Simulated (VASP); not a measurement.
Input of a VASP 6.6.1 run:

INCAR

```
  PREC = Accurate
  ENCUT = 500
  EDIFF = 1E-6
  ISMEAR = 0
  SIGMA = 0.02
  LREAL = F
  LASPH = T
  NELM = 200
  ALGO = Normal
  ISIF = 2
  LWAVE = F
  LCHARG = T
  MAGMOM = 0 0 0 0 0 0
  LORBIT = 11
  LSORBIT = T
  GGA_COMPAT = F
  LORBMOM = T
  GGA = PE
  LVHAR = T
  NBANDS = 20
```

Contents of KPOINTS:

```
Automatic mesh
0
Gamma
  10 10 10
```

Contents of POSCAR:

```
BAs
1.0
    0.0000000000      2.3865985420      2.3865985420
    2.3865985420      0.0000000000      2.3865985420
    2.3865985420      2.3865985420      0.0000000000
B As
1 1
Direct
    0.0000000000      0.0000000000      0.0000000000
    0.2500000000      0.2500000000      0.2500000000
```

Potentials or basis: VASP PAW PBE potentials, release 64 (B, As).

Command:

```console
$ cat potpaw_PBE.64/B/POTCAR potpaw_PBE.64/As/POTCAR > POTCAR
$ mpirun -np 1 vasp_ncl > vasp.out
```

Q: Estimate the pressure.

A: 3.8 GPa.

Q: Predict the net moment.

A: 0.00 μB per cell.

Moments on the atoms (μB; x, y, z):
```
B   0.00 0.00 0.00
As  0.00 0.00 0.00
```

Caveat: the cell stands under pressure.

The PBE single point with spin-orbit coupling behind this (2 atoms in its input) needed 2.3 min on one MPI rank of Intel Xeon 8481C. The host was shared with other jobs.
